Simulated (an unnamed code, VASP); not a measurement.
Two plane-wave programs on Mg2Sn

File INCAR:

```
SYSTEM = Mg2Sn
PREC = Accurate ; ENCUT = 600
EDIFF = 1E-6 ; ISMEAR = 0
SIGMA = 0.05 ; LREAL = .FALSE.
LASPH = .TRUE. ; NELM = 120
ALGO = Normal ; ISIF = 2
LWAVE = .FALSE. ; LCHARG = .FALSE.
GGA = PS ; NBANDS = 16
GGA_COMPAT = .FALSE.
```

The input KPOINTS:

```
Automatic mesh
0
G
  10 10 10
  0 0 0
```

POSCAR

```
Mg2Sn
1.0
    0.0000000000      3.3728728996      3.3728728996
    3.3728728996      0.0000000000      3.3728728996
    3.3728728996      3.3728728996      0.0000000000
Mg Sn
2 1
Direct
    0.2500000000      0.2500000000      0.2500000000
    0.7500000000      0.7500000000      0.7500000000
    0.0000000000      0.0000000000      0.0000000000
```

Input for the unnamed code:

```yaml
crystal:
  lattice:
    - [0.0, 3.3728728996, 3.3728728996]
    - [3.3728728996, 0.0, 3.3728728996]
    - [3.3728728996, 3.3728728996, 0.0]
  atoms:
    - { symbol: Mg, position: [0.25, 0.25, 0.25] }
    - { symbol: Mg, position: [0.75, 0.75, 0.75] }
    - { symbol: Sn, position: [0.0, 0.0, 0.0] }
basis:
  ecutwfc: 420
  ecutrho_ratio: 4
kpoints:
  mp_grid: { grid: [10, 10, 10] }
hamiltonian:
  xc: pbesol
scf:
  occupations: { method: gaussian, width: 0.05 }
output:
  forces: true
  stress: true
  eigenvalues: true
```

Alike in both runs: task single point; functional PBEsol; k mesh 10 × 10 × 10; occupations gaussian, width 0.05 eV; no spin polarisation.

```csv
,VASP,unnamed code
version,VASP 6.6.1,unnamed code
potentials or method,"VASP PAW PBE potentials, release 64 (Mg, Sn_d)","scalar-relativistic, plane waves, PAW"
plane-wave cutoff (eV),600,420
valence electrons in the cell,18,34
```

|  | VASP | unnamed code | unnamed code less VASP |
| --- | --- | --- | --- |
| gap on the k mesh at the Fermi level (eV) | none | none | - |
| pressure (GPa) | -0.1 | 0.0 | +0.09 |

VASP's potentials were made for PBE, not for PBEsol. A gap of «none» marks a metal or a gap that the smearing closes. The functional is the same, so the differences come from potentials, cutoffs and numerics. VASP's potentials hold 18 valence electrons a cell and the unnamed code's 34, so a difference there can come from the potentials and not from the codes.

Run times:

- unnamed code: 0.85 s of wall time on 8 threads of an Arm Neoverse V1, started by `dft run input.yaml --threads 8 --pin off --max-ram 15360MiB --backend cpu --events-out ev --progress --plain --runs-dir out`.

Each time is that of a single run on a host shared with other jobs, which can slow it. A run may also have computed things that aren't shown. The unnamed code was a development build.
